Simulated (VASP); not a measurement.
A run of VASP 6.6.1 is set up as follows.

The input POSCAR:

```
P2HNF4
1.0
    8.6900000000      0.0000000000      0.0000000000
    0.0000000000      4.7200000000      0.0000000000
   -6.9461770919      0.0000000000     11.9534715320
H P N F
4 8 4 16
Direct
    0.9220827586      0.2921941440      0.3558999204
    0.0779172414      0.7921941440      0.1441000796
    0.0779172414      0.7078058560      0.6441000796
    0.9220827586      0.2078058560      0.8558999204
    0.7159392930      0.3517146276      0.1608907020
    0.2840607070      0.8517146276      0.3391092980
    0.2840607070      0.6482853724      0.8391092980
    0.7159392930      0.1482853724      0.6608907020
    0.6930652373      0.5803556846      0.3498087411
    0.3069347627      0.0803556846      0.1501912589
    0.3069347627      0.4196443154      0.6501912589
    0.6930652373      0.9196443154      0.8498087411
    0.8040897434      0.3898512898      0.3010606573
    0.1959102566      0.8898512898      0.1989393427
    0.1959102566      0.6101487102      0.6989393427
    0.8040897434      0.1101487102      0.8010606573
    0.6778451709      0.3496818384      0.4304796957
    0.3221548291      0.8496818384      0.0695203043
    0.3221548291      0.6503181616      0.5695203043
    0.6778451709      0.1503181616      0.9304796957
    0.7346399175      0.0116817333      0.1565514673
    0.2653600825      0.5116817333      0.3434485327
    0.2653600825      0.9883182667      0.8434485327
    0.7346399175      0.4883182667      0.6565514673
    0.8589126623      0.7477992622      0.4496367143
    0.1410873377      0.2477992622      0.0503632857
    0.1410873377      0.2522007378      0.5503632857
    0.8589126623      0.7522007378      0.9496367143
    0.8910962118      0.4215114881      0.1530664128
    0.1089037882      0.9215114881      0.3469335872
    0.1089037882      0.5784885119      0.8469335872
    0.8910962118      0.0784885119      0.6530664128
```

File INCAR.step1:

```
PREC = Accurate
ENCUT = 520
ISMEAR = -1
SIGMA = 0.02
LREAL = Auto
LASPH = T
NELM = 60
NBANDS = 110
GGA = PE
ALGO = Normal
EDIFF = 1E-4
LWAVE = T
LCHARG = F
LUSENCCL = F
```

The input INCAR.step2:

```
PREC = Accurate
ENCUT = 520
EDIFF = 1E-8
ISMEAR = -1
SIGMA = 0.02
LREAL = Auto
LASPH = T
NELM = 60
ALGO = Normal
ISIF = 2
LWAVE = F
LCHARG = F
METAGGA = R2SCAN
LMIXTAU = T
LEFG = T
NBANDS = 110
ISTART = 1
LUSENCCL = F
```

Contents of KPOINTS:

```
regular mesh
0
Gamma
  3 5 2
```

Potentials or basis: VASP PAW PBE potentials, release 64 (H, P, N, F).

Run with:

```console
$ cat potpaw_PBE.64/H/POTCAR potpaw_PBE.64/P/POTCAR potpaw_PBE.64/N/POTCAR potpaw_PBE.64/F/POTCAR > POTCAR
$ cp INCAR.step1 INCAR
$ mpirun -np 1 vasp_std > vasp.out
$ cp INCAR.step2 INCAR
$ mpirun -np 1 vasp_std > vasp.out
```

Question: Estimate the largest force.

Answer: 0.743 eV/Å.

Question: What does it give for the pressure?

Answer: -2.7 GPa.

Electric field gradients, principal values (V/Å²):
```tsv
atom	least	middle	greatest (by size)
1 H	-14.465	-18.666	33.132
2 H	-14.465	-18.666	33.132
3 H	-14.465	-18.666	33.132
4 H	-14.465	-18.666	33.132
5 P	67.259	106.116	-173.375
6 P	67.259	106.116	-173.375
7 P	67.259	106.116	-173.375
8 P	67.259	106.116	-173.375
9 P	64.997	107.573	-172.570
10 P	64.997	107.573	-172.570
11 P	64.997	107.573	-172.570
12 P	64.997	107.573	-172.570
13 N	24.068	41.474	-65.541
14 N	24.068	41.474	-65.541
15 N	24.068	41.474	-65.541
16 N	24.068	41.474	-65.541
17 F	-77.851	-93.290	171.141
18 F	-77.851	-93.290	171.141
19 F	-77.851	-93.290	171.141
20 F	-77.851	-93.290	171.141
21 F	-77.182	-96.253	173.435
22 F	-77.182	-96.253	173.435
23 F	-77.182	-96.253	173.435
24 F	-77.182	-96.253	173.435
25 F	-78.758	-96.019	174.777
26 F	-78.758	-96.019	174.777
27 F	-78.758	-96.019	174.777
28 F	-78.758	-96.019	174.777
29 F	-78.588	-96.169	174.757
30 F	-78.588	-96.169	174.757
31 F	-78.588	-96.169	174.757
32 F	-78.588	-96.169	174.757
```

Caveat: without QUAD_EFG the Cq values of the log hold for a quadrupole moment of 1 mb, not for the nuclei; the PAW data sets were made with another functional, which shifts forces and pressure a little.

The VASP run behind this (32 atoms in its input) took 11 min of wall time on one NVIDIA H100 GPU, with one MPI rank of AMD EPYC 7R13 (Zen 3). The host and GPU were shared, so the time is rough.
